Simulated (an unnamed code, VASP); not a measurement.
# LiSn2: VASP beside the unnamed code

File INCAR:

```
SYSTEM = LiSn2
PREC = Accurate
ENCUT = 600
EDIFF = 1E-6
ISMEAR = 0
SIGMA = 0.1
LREAL = .FALSE.
LASPH = .TRUE.
NELM = 100
ALGO = Fast
ISIF = 3
LWAVE = .FALSE.
LCHARG = .FALSE.
GGA = PE
IBRION = 2
NSW = 90
EDIFFG = -0.04
```

KPOINTS

```
regular mesh
0
G
  6 6 6
  0 0 0
```

POSCAR

```
LiSn2
1.0
    5.0943664308      0.0000000000      0.0000000000
   -2.5471832154      4.4118507452      0.0000000000
    0.0000000000      0.0000000000      3.4636726089
Li Sn
1 2
Direct
    0.0000000000      0.0000000000      0.0000000000
    0.3333333333      0.6666666667      0.5000000000
    0.6666666667      0.3333333333      0.5000000000
```

Input for the unnamed code:

```yaml
crystal:
  lattice:
    - [5.0943664308, 0.0, 0.0]
    - [-2.5471832154, 4.4118507452, 0.0]
    - [0.0, 0.0, 3.4636726089]
  atoms:
    - { symbol: Li, position: [0.0, 0.0, 0.0] }
    - { symbol: Sn, position: [0.3333333333, 0.6666666667, 0.5] }
    - { symbol: Sn, position: [0.6666666667, 0.3333333333, 0.5] }
basis:
  ecutwfc: 420
kpoints:
  mp_grid: { grid: [6, 6, 6] }
hamiltonian:
  xc: pbe
scf:
  occupations: { method: gaussian, width: 0.1 }
  lower_state_search: "off"
output:
  forces: true
  stress: true
  eigenvalues: true
relax:
  adjacent_minimum: "off"
  f_tol: 0.04
  max_steps: 70
  cell: { stress_tol: 0.4 }
```

Change from the starting cell: species swapped into the MgB2 type (P6/mmm, No. 191).

Alike in both runs: task relaxation of cell and atoms; functional PBE; k mesh 6 × 6 × 6; occupations gaussian, width 0.1 eV; no spin polarisation.

|  | VASP | unnamed code |
| --- | --- | --- |
| version | VASP 6.6.1 | unnamed code |
| potentials or method | VASP PAW PBE potentials, release 64 (Li_sv, Sn_d) | scalar-relativistic, plane waves, PAW |
| plane-wave cutoff (eV) | 600 | 420 |
| valence electrons in the cell | 31 | 31 |

VASP gave:

* gap on the k mesh at the Fermi level, each at its own relaxed structure (eV): none
* relaxed volume (Å³/atom): 24.78
* relaxed length of the cell vector where the two differ most in proportion (Å): 3.146

Q: Which values does the unnamed code return?

A: gap on the k mesh at the Fermi level, each at its own relaxed structure (eV): none; relaxed volume (Å³/atom): 24.77; relaxed length of the cell vector where the two differ most in proportion (Å): 3.152.

A gap of «none» marks a metal or a gap that the smearing closes.

Noted on VASP's run: the cutoff is under 1.25 times that of the potentials, so the pressure is a little rough.

Time and hardware:

- unnamed code: 11 s of wall time on 1 thread of an Arm Neoverse V2, started by `dft run input.yaml --threads 1 --pin off --max-ram 2048MiB --backend cpu --events-out ev --progress --plain --runs-dir out`.

Each time is that of a single run on a host shared with other jobs, which can slow it. The unnamed code's time covers its whole relaxation, of 5 steps. The unnamed code was a development build. These times show the scale of the cost.
